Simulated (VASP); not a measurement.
# NaTlTe2 (P-4m2) in VASP: settings compared

NaTlTe2 is run at these levels: r2SCAN, PBE; tasks: single point.

Everything below comes from runs of VASP 6.6.1. Logs are shortened: lines on timing, memory, paths and dates and some standing lists are left out, and cuts for length are marked.

### 1 The cell of the first run

The structure is tetragonal, space group P-4m2 (No. 115). The conventional cell has a = 4.680 Å, b = 4.680 Å, c = 7.496 Å, α = 90.00°, β = 90.00°, γ = 90.00°. Within 4.1 Å of Na (site symmetry -4m2) lie 4 Te at 3.09 Å. Within 3.8 Å of Te (site symmetry 2mm) lie 2 Tl at 2.91 Å and 2 Na at 3.09 Å. Tl (site symmetry -4m2) has 4 Te at 2.91 Å within 3.8 Å.

### 2 Single point, r2SCAN (41.06 Å³/atom)

File POSCAR:

```
NaTlTe2
1.0
    4.6804829889      0.0000000000      0.0000000000
    0.0000000000      4.6804829889      0.0000000000
    0.0000000000      0.0000000000      7.4964354625
Na Te Tl
1 2 1
Direct
    0.0000000000      0.0000000000      0.0000000000
    0.0000000000      0.5000000000      0.2685705920
    0.5000000000      0.0000000000      0.7314294080
    0.5000000000      0.5000000000      0.5000000000
```

File INCAR.step1:

```
PREC     = Accurate       # precision mode
ENCUT    = 520            # plane-wave cutoff, eV
ISMEAR   = -1             # smearing method
SIGMA    = 0.02           # smearing width, eV
LREAL    = False          # projectors in reciprocal space
LASPH    = True           # aspherical terms in the spheres
NELM     = 100            # most SCF steps
NBANDS   = 24             # bands
GGA      = PE             # functional
ALGO     = Normal         # electronic algorithm
EDIFF    = 1E-4           # SCF threshold, eV
LWAVE    = True           # write WAVECAR
LCHARG   = False          # write CHGCAR
```

File INCAR.step2:

```
PREC     = Accurate       # precision mode
ENCUT    = 520            # plane-wave cutoff, eV
EDIFF    = 1E-7           # SCF threshold, eV
ISMEAR   = -1             # smearing method
SIGMA    = 0.02           # smearing width, eV
LREAL    = False          # projectors in reciprocal space
LASPH    = True           # aspherical terms in the spheres
NELM     = 100            # most SCF steps
ALGO     = Normal         # electronic algorithm
ISIF     = 2              # what is computed and relaxed
LWAVE    = False          # write WAVECAR
LCHARG   = False          # write CHGCAR
METAGGA  = R2SCAN         # meta-GGA
LMIXTAU  = True         
NBANDS   = 24             # bands
ISTART   = 1
```

File KPOINTS:

```
Automatic mesh
0
Gamma
  4 4 4
```

Potentials or basis: VASP PAW PBE potentials, release 64 (Na_pv, Te, Tl_d).

Launch:

```sh
cat potpaw_PBE.64/Na_pv/POTCAR potpaw_PBE.64/Te/POTCAR potpaw_PBE.64/Tl_d/POTCAR > POTCAR
cp INCAR.step1 INCAR
mpirun -np 1 vasp_std > vasp.out
cp INCAR.step2 INCAR
mpirun -np 1 vasp_std > vasp.out
```

OUTCAR:

```text
PREC = Accurate
   ENCUT = 520
   EDIFF = 1E-7
   ISMEAR = -1
   LREAL = False
   LASPH = True
   NELM = 100
   ISIF = 2
   METAGGA = R2SCAN
   ISTART = 1

 ion  position               nearest neighbor table
   1  0.000  0.000  0.000-   2 3.09   3 3.09   2 3.09   3 3.09
   2  0.000  0.500  0.269-   4 2.91   4 2.91   1 3.09   1 3.09
   3  0.500  0.000  0.731-   4 2.91   4 2.91   1 3.09   1 3.09
   4  0.500  0.500  0.500-   2 2.91   3 2.91   3 2.91   2 2.91

  LATTYP: Found a simple tetragonal cell.
 ALAT       =     4.6804829889
 C/A-ratio  =     1.6016371559

  Lattice vectors:

 A1 = (   4.6804829889,   0.0000000000,   0.0000000000)
 A2 = (   0.0000000000,   4.6804829889,   0.0000000000)
 A3 = (   0.0000000000,   0.0000000000,   7.4964354625)

Analysis of symmetry for initial positions (statically):
=====================================================================
 Subroutine PRICEL returns:
 Original cell was already a primitive cell.

 Routine SETGRP: Setting up the symmetry group for a
 simple tetragonal supercell.

 Subroutine GETGRP returns: Found  8 space group operations
 (whereof  8 operations were pure point group operations)
 out of a pool of 16 trial point group operations.

The static configuration has the point symmetry D_2d.

Analysis of symmetry for dynamics (positions and initial velocities):
=====================================================================
 Subroutine PRICEL returns:
 Original cell was already a primitive cell.

 Routine SETGRP: Setting up the symmetry group for a
 simple tetragonal supercell.

 Subroutine GETGRP returns: Found  8 space group operations
 (whereof  8 operations were pure point group operations)
 out of a pool of 16 trial point group operations.

The dynamic configuration has the point symmetry D_2d.

 Subroutine INISYM returns: Found  8 space group operations
 (whereof  8 operations are pure point group operations),
 and found     1 'primitive' translations

----------------------------------------------------------------------------------------

                                     Primitive cell

  volume of cell :     164.2238

  direct lattice vectors                    reciprocal lattice vectors
     4.680482989  0.000000000  0.000000000     0.213653164  0.000000000  0.000000000
     0.000000000  4.680482989  0.000000000     0.000000000  0.213653164  0.000000000
     0.000000000  0.000000000  7.496435463     0.000000000  0.000000000  0.133396733

  length of vectors
     4.680482989  4.680482989  7.496435463     0.213653164  0.213653164  0.133396733

  position of ions in fractional coordinates (direct lattice)
     0.000000000  0.000000000  0.000000000
     0.000000000  0.500000000  0.268570592
     0.500000000  0.000000000  0.731429408
     0.500000000  0.500000000  0.500000000

  ion indices of the primitive-cell ions
   primitive index   ion index
                 1           1
                 2           2
                 3           3
                 4           4

----------------------------------------------------------------------------------------

 KPOINTS: Automatic mesh

Automatic generation of k-mesh.
 Grid dimensions read from file:
 generate k-points for:    4    4    4

 Generating k-lattice:

  Cartesian coordinates                     Fractional coordinates (reciprocal lattice)
     0.053413291  0.000000000  0.000000000     0.250000000  0.000000000  0.000000000
     0.000000000  0.053413291  0.000000000     0.000000000  0.250000000  0.000000000
     0.000000000  0.000000000  0.033349183     0.000000000  0.000000000  0.250000000

  Length of vectors
     0.053413291  0.053413291  0.033349183

  Shift w.r.t. Gamma in fractional coordinates (k-lattice)
     0.000000000  0.000000000  0.000000000

 Subroutine IBZKPT returns following result:
 ===========================================

 Found     18 irreducible k-points:

 Following reciprocal coordinates:
            Coordinates               Weight
  0.000000  0.000000  0.000000      1.000000
  0.250000  0.000000  0.000000      4.000000
  0.500000  0.000000  0.000000      2.000000
  0.250000  0.250000  0.000000      4.000000
  0.500000  0.250000  0.000000      4.000000
  0.500000  0.500000  0.000000      1.000000
[... 10 lines left out ...]
  0.500000  0.250000  0.500000      4.000000
  0.500000  0.500000  0.500000      1.000000
   k-points           NKPTS =     18   k-points in BZ     NKDIM =     18   number of bands    NBANDS=     24
   number of dos      NEDOS =    301   number of ions     NIONS =      4
   total plane-waves  NPLWV =  72576
   dimension x,y,z NGX =    36 NGY =   36 NGZ =   56
   dimension x,y,z NGXF=    72 NGYF=   72 NGZF=  112
   ions per type =               1   2   1
   NGX,Y,Z   is equivalent  to a cutoff of  12.79, 12.79, 12.42 a.u.
   NGXF,Y,Z  is equivalent  to a cutoff of  25.57, 25.57, 24.84 a.u.
 SYSTEM =  unknown system
[... 40 lines left out ...]
 non-spin polarized calculation
  energy-cutoff  :      520.00
  volume of cell :      164.22
 maximum number of plane-waves:      4459
 NGX is ok and might be reduce to    36

 number of electron      32.0000001 magnetization

 Free energy of the ion-electron system (eV)
  ---------------------------------------------------
  ext. energy  EPLUGINS =         0.00000000
  ---------------------------------------------------
  free energy    TOTEN  =      -109.48917252 eV

  energy without entropy =     -109.48910621  energy(sigma->0) =     -109.48913936

 E-fermi :   1.6321     XC(G=0):  -7.8529

 val. band max:        1.4930454415   @ k =   0.0000   0.0000   0.0000
 cond. band min:       1.7303488195   @ k =   0.0000   0.0000   0.0000
 fundamental gap:      0.2373033780
 Fermi energy:         1.6320724889

 k-point     1 :       0.0000    0.0000    0.0000
  band No.  band energies     occupation
      1     -22.6532      2.00000
      2     -22.6532      2.00000
      3     -22.6134      2.00000
      4     -10.2623      2.00000
      5      -9.9516      2.00000
      6      -9.9516      2.00000
[... 16 lines left out ...]
     23       8.7719      0.00000
     24       9.6427      0.00000

 k-point     2 :       0.2500    0.0000    0.0000
  band No.  band energies     occupation
      1     -22.6544      2.00000
      2     -22.6532      2.00000
      3     -22.6132      2.00000
      4     -10.2607      2.00000
      5     -10.0809      2.00000
      6      -9.9498      2.00000
[... 16 lines left out ...]
     23       8.6025      0.00000
     24       9.8369      0.00000

 k-point     3 :       0.5000    0.0000    0.0000
  band No.  band energies     occupation
      1     -22.6555      2.00000
      2     -22.6531      2.00000
      3     -22.6129      2.00000
      4     -10.2766      2.00000
      5     -10.1340      2.00000
      6      -9.9479      2.00000
[... 16 lines left out ...]
     23       7.8237      0.00000
     24       9.3294      0.00000

 k-point     4 :       0.2500    0.2500    0.0000
  band No.  band energies     occupation
      1     -22.6543      2.00000
      2     -22.6543      2.00000
      3     -22.6129      2.00000
      4     -10.2545      2.00000
      5     -10.1607      2.00000
      6      -9.9283      2.00000
[... 16 lines left out ...]
     23       8.5527      0.00000
     24       8.8083      0.00000

 k-point     5 :       0.5000    0.2500    0.0000
  band No.  band energies     occupation
      1     -22.6554      2.00000
      2     -22.6542      2.00000
      3     -22.6127      2.00000
      4     -10.2669      2.00000
      5     -10.2015      2.00000
      6      -9.9108      2.00000
[... 289 lines left out ...]
 k-point    16 :       0.2500    0.2500    0.5000
  band No.  band energies     occupation
      1     -22.6543      2.00000
      2     -22.6543      2.00000
      3     -22.6129      2.00000
      4     -10.2599      2.00000
      5     -10.1568      2.00000
      6      -9.9283      2.00000
[... 16 lines left out ...]
     23       8.4357      0.00000
     24       8.7477      0.00000

 k-point    17 :       0.5000    0.2500    0.5000
  band No.  band energies     occupation
      1     -22.6554      2.00000
      2     -22.6542      2.00000
      3     -22.6127      2.00000
      4     -10.2680      2.00000
      5     -10.2020      2.00000
      6      -9.9109      2.00000
[... 16 lines left out ...]
     23       8.9662      0.00000
     24       9.1084      0.00000

 k-point    18 :       0.5000    0.5000    0.5000
  band No.  band energies     occupation
      1     -22.6553      2.00000
      2     -22.6553      2.00000
      3     -22.6125      2.00000
      4     -10.2580      2.00000
      5     -10.2580      2.00000
      6      -9.8772      2.00000
[... 16 lines left out ...]
     23       8.3034      0.00000
     24       8.3417      0.00000

------------------------ aborting loop because EDIFF is reached ----------------------------------------

  FORCE on cell =-STRESS in cart. coord.  units (eV):
  Direction    XX          YY          ZZ          XY          YZ          ZX
  --------------------------------------------------------------------------------------
  -------------------------------------------------------------------------------------
  Total       -0.6094076     -0.6094076     -0.8552707      0.0000000      0.0000000     -0.0000000
  in kB       -5.9454165     -5.9454165     -8.3440720      0.0000000      0.0000000     -0.0000000
  external PRESSURE =      -6.7449683 kB  Pullay stress =       0.0000000 kB

 VOLUME and BASIS-vectors are now :
 -----------------------------------------------------------------------------
  energy-cutoff  :      520.00
  volume of cell :      164.22
      direct lattice vectors                 reciprocal lattice vectors
     4.680482989  0.000000000  0.000000000     0.213653164  0.000000000  0.000000000
     0.000000000  4.680482989  0.000000000     0.000000000  0.213653164  0.000000000
     0.000000000  0.000000000  7.496435463     0.000000000  0.000000000  0.133396733

 POSITION                                       TOTAL-FORCE (eV/Angst)
 -----------------------------------------------------------------------------------
      0.00000      0.00000      0.00000        -0.000000      0.000000      0.000000
      0.00000      2.34024      2.01332        -0.000000      0.000000      0.083565
      2.34024      0.00000      5.48311         0.000000      0.000000     -0.083565
      2.34024      2.34024      3.74822        -0.000000     -0.000000      0.000000
 -----------------------------------------------------------------------------------
    total drift:                                0.000000      0.000000      0.000000

  FREE ENERGIE OF THE ION-ELECTRON SYSTEM (eV)
  ---------------------------------------------------
  free  energy   TOTEN  =      -109.4891725194 eV

  energy  without entropy=     -109.4891062077  energy(sigma->0) =     -109.48913936
```

It took 4.6 min on 1 thread of Oxide Virtual Turin-like, shared host; peak memory 0.28 GiB.

What came out:

| Quantity | Value |
| --- | --- |
| Free energy | -109.4892 eV |
| Pressure | -0.7 GPa |
| Largest force | 0.084 eV/Å |
| Band gap on the k mesh | 0.24 eV |

Forces on the atoms (eV/Å):
```
Na   0.000  0.000  0.000
Te   0.000  0.000  0.084
Te   0.000  0.000 -0.084
Tl   0.000  0.000  0.000
```

Caveat: the PAW data sets were made with another functional, which shifts forces and pressure a little; spin-orbit coupling is left out, which moves the levels of the heavy elements. A k mesh can miss the band edges.

### 3 Single point, r2SCAN (42.25 Å³/atom)

This run uses another cell than the first one, of 42.25 Å³/atom.

File POSCAR:

```
NaTlTe2
1.0
    4.7254903940      0.0000000000      0.0000000000
    0.0000000000      4.7254903940      0.0000000000
    0.0000000000      0.0000000000      7.5685209948
Na Te Tl
1 2 1
Direct
    0.0000000000      0.0000000000      0.0000000000
    0.0000000000      0.5000000000      0.2685705920
    0.5000000000      0.0000000000      0.7314294080
    0.5000000000      0.5000000000      0.5000000000
```

File INCAR.step1:

```
SYSTEM = NaTlTe2
PREC     = Accurate       ! precision mode
ENCUT    = 520            ! plane-wave cutoff, eV
ISMEAR   = -1             ! smearing method
SIGMA    = 0.02           ! smearing width, eV
LREAL    = .False.        ! projectors in reciprocal space
LASPH    = .True.         ! aspherical terms in the spheres
NELM     = 80             ! most SCF steps
NBANDS   = 24             ! bands
GGA      = PE             ! functional
ALGO     = Normal         ! electronic algorithm
EDIFF    = 1E-4           ! SCF threshold, eV
LWAVE    = .True.         ! write WAVECAR
LCHARG   = .False.        ! write CHGCAR
```

File INCAR.step2:

```
SYSTEM = NaTlTe2
PREC     = Accurate       ! precision mode
ENCUT    = 520            ! plane-wave cutoff, eV
EDIFF    = 1E-7           ! SCF threshold, eV
ISMEAR   = -1             ! smearing method
SIGMA    = 0.02           ! smearing width, eV
LREAL    = .False.        ! projectors in reciprocal space
LASPH    = .True.         ! aspherical terms in the spheres
NELM     = 80             ! most SCF steps
ALGO     = Normal         ! electronic algorithm
ISIF     = 2              ! what is computed and relaxed
LWAVE    = .False.        ! write WAVECAR
LCHARG   = .False.        ! write CHGCAR
METAGGA  = R2SCAN         ! meta-GGA
LMIXTAU  = .True.       
NBANDS   = 24             ! bands
ISTART   = 1
```

File KPOINTS:

```
Automatic mesh
0
Gamma
  4 4 4
  0 0 0
```

Potentials or basis: VASP PAW PBE potentials, release 64 (Na_pv, Te, Tl_d).

Launch:

```sh
cat potpaw_PBE.64/Na_pv/POTCAR potpaw_PBE.64/Te/POTCAR potpaw_PBE.64/Tl_d/POTCAR > POTCAR
cp INCAR.step1 INCAR
mpirun -np 1 vasp_std > vasp.out
cp INCAR.step2 INCAR
mpirun -np 1 vasp_std > vasp.out
```

It took 4.6 min on 1 thread of Oxide Virtual Turin-like, shared host; peak memory 0.29 GiB.

Results (log left out):

* Free energy: -109.4598 eV
* Pressure: -1.3 GPa
* Largest force: 0.166 eV/Å
* Band gap on the k mesh: 0.19 eV

Forces in eV/Å, atoms in the order of the input:
```
Na   0.000  0.000  0.000
Te   0.000  0.000  0.166
Te   0.000  0.000 -0.166
Tl   0.000  0.000  0.000
```

Stress tensor (GPa, compression positive):
```
-1.17  0.00  0.00
 0.00 -1.17  0.00
 0.00  0.00 -1.50
```

Levels at points of the mesh, in eV from the valence-band top:
```csv
k point,band 12,band 13,band 14,band 15,band 16,band 17,band 18,band 19,band 20,band 21
"(0.00, 0.00, 0.00)",-1.31,-1.31,-0.46,0.00,0.00,0.19,2.93,4.35,5.22,5.22
"(0.50, 0.00, 0.00)",-2.02,-1.63,-1.31,-0.94,-0.03,1.28,4.68,5.16,5.20,5.84
"(0.50, 0.50, 0.00)",-2.16,-1.56,-1.54,-1.54,-0.84,1.30,3.32,3.32,5.28,7.48
"(0.00, 0.00, 0.50)",-1.34,-1.23,-1.23,-0.14,-0.14,1.13,2.97,4.89,5.59,5.64
"(0.50, 0.00, 0.50)",-2.42,-1.15,-0.93,-0.68,-0.03,0.59,4.12,4.84,4.92,6.23
"(0.50, 0.50, 0.50)",-2.35,-1.61,-1.61,-1.26,-1.22,1.99,4.32,4.32,5.52,5.72
```

Caveat: the PAW data sets were made with another functional, which shifts forces and pressure a little; spin-orbit coupling is left out, which moves the levels of the heavy elements. A k mesh can miss the band edges.

### 4 Single point, PBE

This run uses another cell than the first one, of 39.86 Å³/atom.

File INCAR:

```
PREC = Accurate
ENCUT = 520
EDIFF = 1E-7
ISMEAR = -1
SIGMA = 0.02
LREAL = F
LASPH = T
NELM = 80
ALGO = Normal
ISIF = 2
LWAVE = F
LCHARG = F
GGA = PE
NBANDS = 24
```

File KPOINTS:

```
Automatic mesh
0
Gamma
  6 6 4
```

File POSCAR:

```
NaTlTe2
1.0
    4.6345929456      0.0000000000      0.0000000000
    0.0000000000      4.6345929456      0.0000000000
    0.0000000000      0.0000000000      7.4229362640
Na Te Tl
1 2 1
Direct
    0.0000000000      0.0000000000      0.0000000000
    0.0000000000      0.5000000000      0.2685705920
    0.5000000000      0.0000000000      0.7314294080
    0.5000000000      0.5000000000      0.5000000000
```

Launch:

```sh
cat potpaw_PBE.64/Na_pv/POTCAR potpaw_PBE.64/Te/POTCAR potpaw_PBE.64/Tl_d/POTCAR > POTCAR
mpirun -np 1 vasp_std > vasp.out
```

Wall time 93 s (1 thread of Oxide Virtual Turin-like, shared host); peak memory 0.29 GiB.

Results (log left out):

```yaml
Free_energy: -11.3162 eV
Pressure: 0.9 GPa
Largest_force: 0.124 eV/Å
Band_gap_on_the_k_mesh: 0.06 eV
```

Forces on the atoms (eV/Å):
```
Na   0.000  0.000  0.000
Te   0.000  0.000 -0.124
Te   0.000  0.000  0.124
Tl   0.000  0.000  0.000
```

Levels at points of the mesh, in eV from the valence-band top:
| k point | band 13 | band 14 | band 15 | band 16 | band 17 | band 18 | band 19 | band 20 |
| --- | --- | --- | --- | --- | --- | --- | --- | --- |
| (0.00, 0.00, 0.00) | -1.38 | -0.46 | 0.00 | 0.00 | 0.06 | 2.57 | 3.95 | 4.90 |
| (0.50, 0.00, 0.00) | -1.72 | -1.43 | -0.98 | -0.04 | 1.22 | 4.38 | 4.87 | 4.94 |
| (0.50, 0.50, 0.00) | -1.71 | -1.62 | -1.62 | -0.91 | 1.20 | 2.99 | 2.99 | 4.75 |
| (0.00, 0.00, 0.50) | -1.30 | -1.30 | -0.16 | -0.16 | 1.10 | 2.63 | 4.50 | 5.16 |
| (0.50, 0.00, 0.50) | -1.21 | -0.97 | -0.72 | -0.04 | 0.48 | 3.67 | 4.49 | 4.61 |
| (0.50, 0.50, 0.50) | -1.71 | -1.71 | -1.36 | -1.35 | 1.97 | 4.05 | 4.05 | 5.17 |

Caveat: the smearing spreads over this small gap; spin-orbit coupling is left out, which moves the levels of the heavy elements. A k mesh can miss the band edges.

### 5 Summary

```tsv
level	cell	k mesh	gap on the mesh (eV)	pressure (GPa)	largest force (eV/Å)
r2SCAN	a = 4.680, b = 4.680, c = 7.496 Å, 4 atoms	4 × 4 × 4	0.24	-0.7	0.08
r2SCAN	a = 4.725, b = 4.725, c = 7.569 Å, 4 atoms	4 × 4 × 4	0.19	-1.3	0.17
PBE	a = 4.635, b = 4.635, c = 7.423 Å, 4 atoms	6 × 6 × 4	0.06	0.9	0.12
```

Alike in all rows: task single point; potentials or basis VASP PAW PBE potentials, release 64 (Na_pv, Te, Tl_d); no spin polarisation; cutoff (eV) 520; smearing fermi-dirac 0.02 eV.

Caveats: spin-orbit coupling is left out, which moves the levels of the heavy elements; the PAW data sets were made with another functional, which shifts forces and pressure a little (at least some runs); the smearing spreads over this small gap (at least some runs).

Total energies depend on the potentials used, so only differences within one code and one set of settings carry meaning.

The gap in the log of VASP goes by the Fermi energy; the results here count the filled bands.